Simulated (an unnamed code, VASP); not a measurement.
## Ba in VASP and in the unnamed code

The input INCAR:

```
SYSTEM = Ba
PREC = Accurate
ENCUT = 600
EDIFF = 1E-7
ISMEAR = 0
SIGMA = 0.1
LREAL = .FALSE.
LASPH = .TRUE.
NELM = 60
ALGO = Fast
ISIF = 3
LWAVE = .FALSE.
LCHARG = .FALSE.
GGA = PE
IBRION = 2
NSW = 100
EDIFFG = -0.01
```

The input KPOINTS:

```
regular mesh
0
G
  14 14 14
  0 0 0
```

POSCAR

```
Ba
1.0
    4.1928295724      0.0000000000      0.0000000000
    0.0000000000      4.1928295724      0.0000000000
    0.0000000000      0.0000000000      4.2959552062
Ba
1
Direct
    0.0000000000      0.0000000000      0.0000000000
```

Input for the unnamed code:

```yaml
crystal:
  lattice:
    - [4.1928295724, 0.0, 0.0]
    - [0.0, 4.1928295724, 0.0]
    - [0.0, 0.0, 4.2959552062]
  atoms:
    - { symbol: Ba, position: [0.0, 0.0, 0.0] }
basis:
  ecutwfc: 420
kpoints:
  mp_grid: { grid: [14, 14, 14] }
hamiltonian:
  xc: pbe
scf:
  occupations: { method: gaussian, width: 0.1 }
output:
  forces: true
  stress: true
  eigenvalues: true
relax:
  adjacent_minimum: "off"
  f_tol: 0.01
  max_steps: 80
  cell: { stress_tol: 0.05 }
```

Alike in both runs: task relaxation of cell and atoms; functional PBE; k mesh 14 × 14 × 14; occupations gaussian, width 0.1 eV; no spin polarisation.

```csv
,VASP,unnamed code
version,VASP 6.6.1,unnamed code
potentials or method,"VASP PAW PBE potentials, release 64 (Ba_sv)","scalar-relativistic, plane waves, PAW"
plane-wave cutoff (eV),600,420
valence electrons in the cell,10,10
```

VASP gave:

```
gap on the k mesh at the Fermi level, each at its own relaxed structure (eV)  : none
relaxed volume (Å³/atom)                                                      : 62.62
relaxed length of the cell vector where the two differ most in proportion (Å) : 3.972
```

Which values does the unnamed code return?

gap on the k mesh at the Fermi level, each at its own relaxed structure (eV): none; relaxed volume (Å³/atom): 61.55; relaxed length of the cell vector where the two differ most in proportion (Å): 3.945.

A gap of «none» marks a metal or a gap that the smearing closes.

Neither program's run includes spin-orbit coupling. Noted on VASP's run: the volume moved by over 15 %.
